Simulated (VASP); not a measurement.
# TiC53 (a cell with a defect) in VASP: notebook, part 2 of 2

VASP 6.6.1. The steps go on from the part before.

### Step 3. Single point, PBE, collinear spin

Contents of INCAR:

```
PREC = Accurate ; ENCUT = 520
EDIFF = 1E-6 ; ISMEAR = 0
SIGMA = 0.05 ; LREAL = Auto
LASPH = True ; NELM = 150
ALGO = Normal ; ISIF = 2
LWAVE = False ; LCHARG = False
ISPIN = 2 ; MAGMOM = 0.2 0 0 0 0 0 0 0 0 0 0 0 0 0 0 0 0 0 0 0 0 0 0 0 0 0 0 0.2 0 0.2 0 0 0 0.2 0 0 0 0 0 0 0 0 0 0 0 0.2 0 0 0 0 0 0 0 0
LORBIT = 11 ; LMAXMIX = 4
GGA = PE ; NBANDS = 149
LUSENCCL = False
```

Contents of KPOINTS:

```
regular mesh
0
Gamma
  2 2 2
```

Contents of POSCAR:

```
TiC53
1.0
    0.0000000000      5.3501100000      5.3501100000
    5.3501100000      0.0000000000      5.3501100000
    5.3501100000      5.3501100000      0.0000000000
Ti C
1 53
Direct
   -0.0003681407      0.0001475302     -0.0000659146
    0.0008000382      0.0013220289      0.3360885896
    0.0007950146      0.0013234520      0.6614412236
    0.0007973224      0.3362822802      0.0011322652
   -0.0012183292      0.3337514312      0.3335585566
    0.0007992010      0.3362857965      0.6614340899
    0.0008033039      0.6616328401      0.0011300519
    0.0007963934      0.6616345531      0.3360935196
   -0.0000097118      0.6666818038      0.6664903086
    0.3357550646      0.0013234615      0.0011313572
    0.3332215792     -0.0006903647      0.3335626969
    0.3357561609      0.0013268184      0.6614400768
    0.3332199090      0.3337456624     -0.0008819335
    0.3332220332      0.3337531740      0.3335561193
    0.3331820342      0.3337083558      0.6663793245
    0.3357588786      0.6616321456      0.0011320026
    0.3331835041      0.6665744708      0.3335172863
    0.3331828566      0.6665726296      0.6663829194
    0.6611076686      0.0013266805      0.0011289931
    0.6611072427      0.0013210702      0.3360894698
    0.6661572162      0.0005168484      0.6664882067
    0.6610997285      0.3362831153      0.0011349383
    0.6660512406      0.3337040493      0.3335136063
    0.6660478401      0.3337073200      0.6663821341
    0.6661574316      0.6666835315      0.0003255040
    0.6660487016      0.6665766120      0.3335138681
    0.6661550042      0.6666822067      0.6664904537
    0.0979696178      0.0984954431      0.0983036402
    0.0817951420      0.0823221783      0.4177643258
    0.0979673092      0.0984998402      0.7048808870
    0.0817971727      0.4179580097      0.0821315589
    0.0817959176      0.4179574850      0.4177645667
    0.0838469025      0.4166229372      0.7495902839
    0.0979698031      0.7050881068      0.0983015038
    0.0838485840      0.7497811907      0.4164328581
    0.0838486038      0.7497806976      0.7495916036
    0.4174301566      0.0823241790      0.0821331133
    0.4174311850      0.0823254253      0.4177621150
    0.4161010047      0.0843742676      0.7495872021
    0.4174245006      0.4179537318      0.0821332508
    0.4163584747      0.4168834015      0.4166891729
    0.4163564404      0.4168816809      0.7497222507
    0.4161023013      0.7497801132      0.0841838011
    0.4163570076      0.7499143815      0.4166912833
    0.4160989699      0.7497827818      0.7495889143
    0.7045750303      0.0984893334      0.0982935573
    0.7492601371      0.0843701720      0.4164263919
    0.7492549183      0.0843739486      0.7495897844
    0.7492556495      0.4166252973      0.0841798611
    0.7493883570      0.4168824232      0.4166900229
    0.7492543337      0.4166230027      0.7495923769
    0.7492622471      0.7497858303      0.0841790693
    0.7492559400      0.7497832687      0.4164341960
    0.7496128155      0.7501406098      0.7499498712
```

Potentials or basis: VASP PAW PBE potentials, release 64 (Ti_sv, C).

Launch:

```bash
cat potpaw_PBE.64/Ti_sv/POTCAR potpaw_PBE.64/C/POTCAR > POTCAR
mpirun -np 1 vasp_std > vasp.out
```

OUTCAR:

```text
PREC = Accurate
   ENCUT = 520
   EDIFF = 1E-6
   ISMEAR = 0
   LREAL = Auto
   LASPH = True
   NELM = 150
   ISIF = 2
   ISPIN = 2
   LORBIT = 11
   GGA = PE

 ion  position               nearest neighbor table
   1  1.000  0.000  1.000-  30 1.82  28 1.82  46 1.82  34 1.82
   2  0.001  0.001  0.336-  28 1.49  29 1.51  47 1.55  35 1.55
   3  0.001  0.001  0.661-  30 1.49  29 1.51  48 1.55  36 1.55
   4  0.001  0.336  0.001-  28 1.49  31 1.51  49 1.55  33 1.55
   5  0.999  0.334  0.334-  50 1.54  32 1.55  31 1.55  29 1.55
   6  0.001  0.336  0.661-  30 1.49  32 1.51  33 1.55  51 1.55
[... 46 lines left out ...]
  53  0.749  0.750  0.416-  26 1.54  27 1.54  20 1.55   8 1.55
  54  0.750  0.750  0.750-  27 1.55  25 1.55  21 1.55   9 1.55

  LATTYP: Found a face centered cubic cell.
 ALAT       =    10.7002200000

  Lattice vectors:

 A1 = (   0.0000000000,   5.3501100000,   5.3501100000)
 A2 = (   5.3501100000,   0.0000000000,   5.3501100000)
 A3 = (   5.3501100000,   5.3501100000,   0.0000000000)

Analysis of symmetry for initial positions (statically):
=====================================================================
 Subroutine PRICEL returns:
 Original cell was already a primitive cell.

 Routine SETGRP: Setting up the symmetry group for a
 face centered cubic supercell.

 Subroutine GETGRP returns: Found  1 space group operations
 (whereof  1 operations were pure point group operations)
 out of a pool of 48 trial point group operations.

The static configuration has the point symmetry C_1 .

Analysis of symmetry for dynamics (positions and initial velocities):
=====================================================================
 Subroutine PRICEL returns:
 Original cell was already a primitive cell.

 Routine SETGRP: Setting up the symmetry group for a
 face centered cubic supercell.

 Subroutine GETGRP returns: Found  1 space group operations
[... 1276 lines left out ...]
    123      16.9802      0.00000
    124      17.0253      0.00000
 Fermi energy:        10.7959882223

 spin component 2

 k-point     1 :       0.0000    0.0000    0.0000
  band No.  band energies     occupation
      1     -44.6054      1.00000
      2     -21.2313      1.00000
      3     -21.2312      1.00000
      4     -21.2312      1.00000
      5     -11.4706      1.00000
      6      -8.6936      1.00000
[... 1005 lines left out ...]
    123      16.9802      0.00000
    124      17.0253      0.00000
 [bands above 124 left out]

------------------------ aborting loop because EDIFF is reached ----------------------------------------

  FORCE on cell =-STRESS in cart. coord.  units (eV):
  Direction    XX          YY          ZZ          XY          YZ          ZX
  --------------------------------------------------------------------------------------
  -------------------------------------------------------------------------------------
  Total       38.5950025     38.5967618     38.5905325     -0.0109024     -0.0072287     -0.0178778
  in kB      201.8940528    201.9032556    201.8706698     -0.0570316     -0.0378138     -0.0935206
  external PRESSURE =     201.8893261 kB  Pullay stress =       0.0000000 kB

 VOLUME and BASIS-vectors are now :
 -----------------------------------------------------------------------------
  energy-cutoff  :      520.00
  volume of cell :      306.28
      direct lattice vectors                 reciprocal lattice vectors
     0.000000000  5.350110000  5.350110000    -0.093456022  0.093456022  0.093456022
     5.350110000  0.000000000  5.350110000     0.093456022 -0.093456022  0.093456022
     5.350110000  5.350110000  0.000000000     0.093456022  0.093456022 -0.093456022

 POSITION                                       TOTAL-FORCE (eV/Angst)
 -----------------------------------------------------------------------------------
      5.35055     10.69790      5.34893        -0.002999      0.015837      0.007217
      1.80518      1.80239      0.01135         0.004231      0.005198     -0.024492
      3.54586      3.54304      0.01133        -0.005508     -0.005291     -0.025857
      1.80520      0.01032      1.80341         0.004486     -0.024430      0.007144
      3.57018      7.12817      7.12920        -0.002737      0.001922      0.003115
      5.33791      3.54302      1.80344         0.026106     -0.002682      0.004537
[... 46 lines left out ...]
      6.23939      6.23657      8.02002        -0.003492     -0.006824      0.003324
      8.02565      8.02283      8.02385         0.001470     -0.006273     -0.003396
 -----------------------------------------------------------------------------------
    total drift:                               -0.027028      0.075118      0.051625

  FREE ENERGIE OF THE ION-ELECTRON SYSTEM (eV)
  ---------------------------------------------------
  free  energy   TOTEN  =      -479.6549172496 eV

  energy  without entropy=     -479.6549172496  energy(sigma->0) =     -479.65491725

 total charge

# of ion       s       p       d       tot
------------------------------------------
    1        2.417   6.304   2.656  11.378
    2        0.832   1.777   0.000   2.608
    3        0.832   1.777   0.000   2.608
    4        0.832   1.777   0.000   2.608
    5        0.830   1.742   0.000   2.572
    6        0.832   1.777   0.000   2.608
[... 46 lines left out ...]
   53        0.829   1.741   0.000   2.570
   54        0.829   1.744   0.000   2.572
--------------------------------------------------
tot         46.544 100.009   2.656 149.210

 magnetization (x)

# of ion       s       p       d       tot
------------------------------------------
    1       -0.000  -0.000  -0.000  -0.000
    2        0.000   0.000   0.000   0.000
    3        0.000   0.000   0.000   0.000
    4        0.000   0.000   0.000   0.000
    5        0.000   0.000   0.000   0.000
    6        0.000   0.000   0.000   0.000
[... 46 lines left out ...]
   53        0.000   0.000   0.000   0.000
   54        0.000   0.000   0.000   0.000
--------------------------------------------------
tot          0.000   0.000  -0.000   0.000
```

stdout:

```text
[vt-gpu-ob-0:12485] opal_ifinit: socket() failed with errno=97
 Offloading initialized ...    1 GPUs detected
 POSCAR found type information on POSCAR TiC
 POSCAR found :  2 types and      54 ions
 scaLAPACK will be used selectively (only on CPU)
 LDA part: xc-table for (Slater+PW92), standard interpolation
 POSCAR, INCAR and KPOINTS ok, starting setup
 FFT: planning ... GRIDC
 FFT: planning ... GRID_SOFT
 FFT: planning ... GRID
 WAVECAR not read
 entering main loop
```

Wall time 9.1 min (1 × NVIDIA H100 80GB with 1 thread of Intel Xeon Platinum 8481C at 2.70GHz (Sapphire Rapids), shared host); peak memory 1.7 GiB.

What came out:

```
Free energy                                           : -479.6549 eV
Pressure                                              : 20.2 GPa
Largest force                                         : 0.108 eV/Å
Band gap on the k mesh                                : 2.30 eV
Net moment                                            : 0.00 μB per cell
Valence electrons inside the program's atomic spheres : Ti 11.38; C 2.61, 2.57, 2.58, 2.77 (each value once)
```

Forces on the atoms (eV/Å):
```
Ti  -0.003  0.016  0.007
C    0.004  0.005 -0.024
C   -0.006 -0.005 -0.026
C    0.004 -0.024  0.007
C   -0.003  0.002  0.003
C    0.026 -0.003  0.005
C   -0.006 -0.026 -0.004
C    0.022  0.004 -0.005
C   -0.005  0.003  0.004
C   -0.021  0.004  0.004
C   -0.001 -0.002  0.001
C   -0.004  0.023  0.003
C    0.000  0.002  0.001
C    0.001  0.000  0.000
C    0.001  0.002  0.007
C   -0.004  0.002  0.020
C    0.001  0.004  0.004
C   -0.008  0.000 -0.001
C   -0.024 -0.005 -0.006
C    0.005  0.021 -0.003
C    0.003 -0.003  0.002
C    0.005 -0.006  0.025
C    0.010  0.000 -0.002
C    0.001 -0.010 -0.002
C    0.006  0.003 -0.005
C    0.001 -0.002 -0.009
C   -0.002 -0.002 -0.005
C   -0.073 -0.050 -0.058
C    0.001  0.001  0.016
C    0.060  0.069 -0.057
C    0.001  0.014 -0.002
C   -0.015  0.000  0.000
C   -0.008  0.005 -0.004
C    0.062 -0.051  0.069
C   -0.007 -0.007  0.006
C    0.003  0.004  0.006
C    0.013  0.001  0.000
C    0.001 -0.011  0.000
C    0.003 -0.006 -0.008
C    0.000  0.002 -0.011
C    0.000 -0.006 -0.005
C    0.005  0.000 -0.004
C    0.003 -0.008 -0.004
C    0.004 -0.005  0.001
C    0.006 -0.006 -0.005
C   -0.057  0.064  0.059
C   -0.004 -0.007  0.002
C    0.005  0.003  0.003
C   -0.005  0.001 -0.007
C   -0.005  0.003  0.006
C   -0.002  0.002 -0.006
C    0.006  0.001  0.003
C   -0.003 -0.007  0.003
C    0.001 -0.006 -0.003
```

Levels at points of the mesh, in eV from the valence-band top:
Spin up:
```csv
k point,band 110,band 111,band 112,band 113,band 114,band 115
"(0.00, 0.00, 0.00)",-0.28,-0.28,-0.28,2.30,2.30,3.82
"(0.50, 0.00, 0.00)",-0.25,-0.25,-0.08,2.72,2.72,3.79
"(0.00, 0.50, 0.00)",-0.25,-0.25,-0.08,2.72,2.72,3.79
"(0.00, 0.00, 0.50)",-0.25,-0.25,-0.08,2.72,2.72,3.79
"(0.50, 0.50, 0.50)",-0.25,-0.25,-0.08,2.72,2.72,3.79
"(0.50, 0.50, 0.00)",-0.28,0.00,0.00,2.67,3.08,3.57
"(0.00, 0.50, 0.50)",-0.28,0.00,0.00,2.67,3.08,3.57
"(0.50, 0.00, 0.50)",-0.28,0.00,0.00,2.67,3.08,3.57
```
Spin down:
| k point | band 109 | band 110 | band 111 | band 112 | band 113 | band 114 | band 115 | band 116 |
| --- | --- | --- | --- | --- | --- | --- | --- | --- |
| (0.00, 0.00, 0.00) | -1.22 | -0.28 | -0.28 | -0.28 | 2.30 | 2.30 | 3.82 | 3.82 |
| (0.50, 0.00, 0.00) | -1.54 | -0.25 | -0.25 | -0.08 | 2.72 | 2.72 | 3.79 | 4.67 |
| (0.00, 0.50, 0.00) | -1.54 | -0.25 | -0.25 | -0.08 | 2.72 | 2.72 | 3.79 | 4.67 |
| (0.00, 0.00, 0.50) | -1.54 | -0.25 | -0.25 | -0.08 | 2.72 | 2.72 | 3.79 | 4.67 |
| (0.50, 0.50, 0.50) | -1.54 | -0.25 | -0.25 | -0.08 | 2.72 | 2.72 | 3.79 | 4.67 |
| (0.50, 0.50, 0.00) | -1.54 | -0.28 | 0.00 | 0.00 | 2.67 | 3.08 | 3.57 | 4.36 |
| (0.00, 0.50, 0.50) | -1.54 | -0.28 | 0.00 | 0.00 | 2.67 | 3.08 | 3.57 | 4.36 |
| (0.50, 0.00, 0.50) | -1.54 | -0.28 | 0.00 | 0.00 | 2.67 | 3.08 | 3.57 | 4.36 |

Caveat: the k points lie up to 0.51 Å⁻¹ apart.

### Step 4. Single point, PBE, collinear spin

Contents of INCAR:

```
PREC     = Accurate       # precision mode
ENCUT    = 520            # plane-wave cutoff, eV
EDIFF    = 1E-6           # SCF threshold, eV
ISMEAR   = 0              # smearing method
SIGMA    = 0.05           # smearing width, eV
LREAL    = Auto         
LASPH    = T              # aspherical terms in the spheres
NELM     = 150            # most SCF steps
ALGO     = Normal         # electronic algorithm
ISIF     = 2              # what is computed and relaxed
LWAVE    = F              # write WAVECAR
LCHARG   = F              # write CHGCAR
ISPIN    = 2              # spin polarisation
MAGMOM   = 0.2 0 0 0 0 0 0 0 0 0 0 0 0 0 0 0 0 0 0 0 0 0 0 0 0 0 0 0.2 0 0.2 0 0 0 0.2 0 0 0 0 0 0 0 0 0 0 0 0.2 0 0 0 0 0 0 0 0 # initial moments
LORBIT   = 11             # projections on sites
LMAXMIX  = 4              # l up to which the mixer works
GGA      = PE             # functional
NBANDS   = 149            # bands
NELECT   = 225.0        
LUSENCCL = F
```

KPOINTS is that of step 3.

POSCAR is that of step 3.

Launch:

```bash
cat potpaw_PBE.64/Ti_sv/POTCAR potpaw_PBE.64/C/POTCAR > POTCAR
mpirun -np 1 vasp_std > vasp.out
```

Wall time 9.5 min (1 × NVIDIA H100 80GB with 1 thread of Intel Xeon Platinum 8481C at 2.70GHz (Sapphire Rapids), shared host); peak memory 1.7 GiB.

It converged, with:

| Quantity | Value |
| --- | --- |
| Free energy | -466.3384 eV |
| Largest force | 0.308 eV/Å |
| Net moment | 0.50 μB per cell |
| Site moments | Ti +0.38; C +0.00, -0.00, -0.01 (each value once) μB |
| Valence electrons inside the program's atomic spheres | Ti 11.53; C 2.62, 2.58, 2.59, 2.77 (each value once) |

Forces in eV/Å, atoms in the order of the input:
```
Ti  -0.003  0.016  0.008
C   -0.038 -0.036  0.257
C    0.037  0.036  0.255
C   -0.039  0.256 -0.036
C    0.011 -0.012 -0.011
C   -0.255  0.039 -0.038
C    0.038  0.255  0.039
C   -0.260 -0.037  0.038
C   -0.032  0.030  0.031
C    0.260 -0.037 -0.039
C   -0.015  0.012 -0.013
C    0.039 -0.258 -0.040
C   -0.014 -0.012  0.015
C    0.015  0.014  0.014
C    0.001  0.002 -0.073
C    0.038 -0.039 -0.262
C    0.001 -0.076  0.004
C    0.072  0.000 -0.001
C    0.257  0.036  0.037
C   -0.038 -0.260  0.041
C    0.031 -0.030  0.029
C   -0.038  0.035 -0.257
C   -0.070  0.000 -0.002
C    0.001  0.070 -0.002
C    0.033  0.029 -0.033
C    0.001 -0.002  0.072
C   -0.030 -0.029 -0.033
C   -0.087 -0.066 -0.074
C    0.001  0.001 -0.302
C    0.075  0.085 -0.072
C    0.001 -0.304 -0.002
C    0.303  0.000  0.000
C    0.015 -0.018 -0.100
C    0.076 -0.068  0.084
C    0.016 -0.102 -0.017
C    0.099 -0.019 -0.017
C   -0.305  0.001  0.000
C    0.001  0.307  0.000
C   -0.020  0.016 -0.104
C    0.000  0.002  0.308
C   -0.046 -0.053 -0.051
C    0.051  0.046 -0.050
C   -0.020 -0.104  0.019
C    0.051 -0.051  0.047
C    0.102  0.017  0.018
C   -0.071  0.080  0.075
C   -0.100  0.015 -0.021
C   -0.018  0.098 -0.020
C   -0.101 -0.022  0.016
C   -0.051  0.049  0.052
C    0.021  0.098  0.017
C   -0.017 -0.021  0.099
C    0.019  0.016  0.099
C    0.001 -0.006 -0.003
```

Levels at points of the mesh, in eV from the Fermi level:
Spin up:
```csv
k point,band 110,band 111,band 112,band 113,band 114,band 115
"(0.00, 0.00, 0.00)",-3.28,-3.28,-3.28,-0.48,-0.47,0.51
"(0.50, 0.00, 0.00)",-3.10,-3.10,-3.07,0.03,0.04,0.80
"(0.00, 0.50, 0.00)",-3.10,-3.10,-3.07,0.03,0.04,0.80
"(0.00, 0.00, 0.50)",-3.10,-3.10,-3.07,0.03,0.04,0.80
"(0.50, 0.50, 0.50)",-3.10,-3.10,-3.07,0.03,0.04,0.80
"(0.50, 0.50, 0.00)",-3.33,-2.84,-2.84,-0.05,0.39,0.47
"(0.00, 0.50, 0.50)",-3.33,-2.84,-2.84,-0.05,0.39,0.47
"(0.50, 0.00, 0.50)",-3.33,-2.84,-2.84,-0.04,0.39,0.47
```
Spin down:
```
           k point  band 110  band 111  band 112  band 113  band 114  band 115
(0.00, 0.00, 0.00)     -3.23     -3.23     -3.23     -0.17     -0.17      0.66
(0.50, 0.00, 0.00)     -3.04     -3.04     -3.02      0.44      0.45      0.86
(0.00, 0.50, 0.00)     -3.04     -3.04     -3.02      0.44      0.45      0.86
(0.00, 0.00, 0.50)     -3.04     -3.04     -3.02      0.44      0.45      0.86
(0.50, 0.50, 0.50)     -3.04     -3.04     -3.02      0.44      0.45      0.86
(0.50, 0.50, 0.00)     -3.27     -2.78     -2.78      0.34      0.42      0.96
(0.00, 0.50, 0.50)     -3.27     -2.78     -2.78      0.34      0.42      0.96
(0.50, 0.00, 0.50)     -3.27     -2.78     -2.78      0.34      0.42      0.96
```

Caveat: the k points lie up to 0.51 Å⁻¹ apart; the cell carries a net charge on a neutralising background, which shifts energy and pressure; the cell is charged against a uniform background, so pressure and absolute levels hang on convention.
